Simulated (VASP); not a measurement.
A run of VASP 6.6.1 is set up as follows.

File INCAR:

```
PREC = Accurate
ENCUT = 600
EDIFF = 1E-6
ISMEAR = 0
SIGMA = 0.05
LREAL = False
LASPH = True
NELM = 100
ALGO = Normal
ISIF = 8
LWAVE = False
LCHARG = False
GGA = PS
IBRION = 2
NSW = 80
EDIFFG = -0.01
```

Contents of KPOINTS:

```
regular mesh
0
Gamma
  18 18 9
```

The input POSCAR:

```
Ta
1.0
    2.9003700000      0.0000000000      0.0000000000
   -1.4501900000      2.5118000000      0.0000000000
    0.0000000000      0.0000000000      5.1662700000
Ta
2
Direct
    0.6666666667      0.3333333333      0.7500000000
    0.3333333333      0.6666666667      0.2500000000
```

Potentials or basis: VASP PAW PBE potentials, release 64 (Ta_pv).

Launch:

```console
$ cat potpaw_PBE.64/Ta_pv/POTCAR > POTCAR
$ mpirun -np 1 vasp_std > vasp.out
```

**Question.** Predict the relaxed cell.

**Answer.** a = 2.864 Å, b = 2.864 Å, c = 5.102 Å, α = 90.00°, β = 90.00°, γ = 120.00°.

**Question.** What does it give for the space group after relaxing (to 0.1 Å)?

**Answer.** P6_3/mmc (No. 194).

**Question.** Predict the band gap on the k mesh.

**Answer.** Zero (bands 11 and 12 overlap by 1.95 eV).

**Question.** What does it give for the relaxed volume?

**Answer.** 18.13 Å³/atom.

Stress tensor (GPa, compression positive):
```
 0.19  0.00  0.00
 0.00  0.19  0.00
 0.00  0.00 -0.41
```

Caveat: the PAW data sets were made with another functional, which shifts forces and pressure a little; spin-orbit coupling is left out, which moves the levels of the heavy elements.

Timing: the PBEsol cell relaxation behind this (2 atoms in its input) took 2.3 min of wall time on one MPI rank of AMD EPYC 9R45 (Zen 5). The host was shared, so the time is rough.
